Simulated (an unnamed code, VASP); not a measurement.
## TiO in VASP and in the unnamed code

```xyz
2
Lattice="0.0000 2.3041 2.3041 2.3041 0.0000 2.3041 2.3041 2.3041 0.0000" Properties=species:S:1:pos:R:3 pbc="T T T"
Ti    0.0000    0.0000    0.0000
O     1.1520    1.1520    1.1520
```

Alike in both runs: functional r2SCAN; k mesh 16 × 16 × 16; occupations gaussian, width 0.1 eV; no spin polarisation.

The unnamed code relaxed the structure, and its values are those at the end. VASP's run is a single point on that final structure, the one shown.

```csv
,VASP,unnamed code
version,VASP 6.6.1,unnamed code
potentials or method,"VASP PAW PBE potentials, release 64 (Ti_sv, O_h)","scalar-relativistic, plane waves, PAW"
plane-wave cutoff (eV),1480,500
valence electrons in the cell,18,18
```

```csv
,VASP,unnamed code,unnamed code less VASP
gap on the k mesh at the Fermi level (eV),none,none,-
pressure (GPa),1.3,0.0,-1.27
```

VASP's potentials were made for PBE, not for r2SCAN. A gap of «none» marks a metal or a gap that the smearing closes.

Cost of the runs:

|  | VASP | unnamed code |
| --- | --- | --- |
| wall time | not given | 29 s |
| run on | 1 core | 1 thread |
| processor | Intel Xeon 6975P-C (Granite Rapids) | Intel Xeon 6975P-C (Granite Rapids) |
| launch command | `mpirun -np 1 vasp_std > vasp.out` | `dft run input.yaml --threads 1 --pin off --max-ram 2560MiB --backend cpu --events-out ev --progress --plain --runs-dir out` |

Each run was timed once on a shared host, so it is rough. The unnamed code's time covers its whole relaxation, of 4 steps. The unnamed code was a development build.
